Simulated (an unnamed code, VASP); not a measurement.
# Al in VASP and in the unnamed code

```
Al
1.0
    -2.65458    2.65458    3.70749
     2.65458   -2.65458    3.70749
     2.65458    2.65458   -3.70749
Al
6
Cartesian
  0.0000 0.0000 3.7075
  2.6546 0.0000 1.8537
  1.3273 2.6546 2.7806
  -1.3273 2.6546 2.7806
  0.0000 1.3273 0.9269
  0.0000 3.9819 0.9269
```

Alike in both runs: task relaxation of cell and atoms; functional PBE; k mesh 10 × 10 × 10; occupations gaussian, width 0.1 eV; no spin polarisation.

|  | VASP | unnamed code |
| --- | --- | --- |
| version | VASP 6.6.1 | unnamed code |
| potentials or method | VASP PAW PBE potentials, release 64 (Al) | scalar-relativistic, plane waves, PAW |
| plane-wave cutoff (eV) | 600 | 420 |
| valence electrons in the cell | 18 | 18 |

VASP gave:

| Property | Result |
| --- | --- |
| gap on the k mesh at the Fermi level, each at its own relaxed structure (eV) | none |
| relaxed volume (Å³/atom) | 17.44 |
| relaxed length of the cell vector where the two differ most in proportion (Å) | 5.286 |

Q: Estimate the unnamed code's values.

A: gap on the k mesh at the Fermi level, each at its own relaxed structure (eV): none; relaxed volume (Å³/atom): 17.46; relaxed length of the cell vector where the two differ most in proportion (Å): 5.292.

A gap of «none» marks a metal or a gap that the smearing closes.

Noted on VASP's run: too few bands were computed for a metal, which touches its energy and stress.

How long it took:

- unnamed code: 143 s of wall time on 1 thread of an Intel Xeon at 2.5 GHz (Skylake/Cascade Lake), started by `dft run input.yaml --threads 1 --pin off --max-ram 2560MiB --backend cpu --events-out ev --progress --plain --runs-dir out`.

Each run was timed once on a host shared with other jobs, which can slow it. The unnamed code's time covers its whole relaxation, of 5 steps. The unnamed code was a development build.
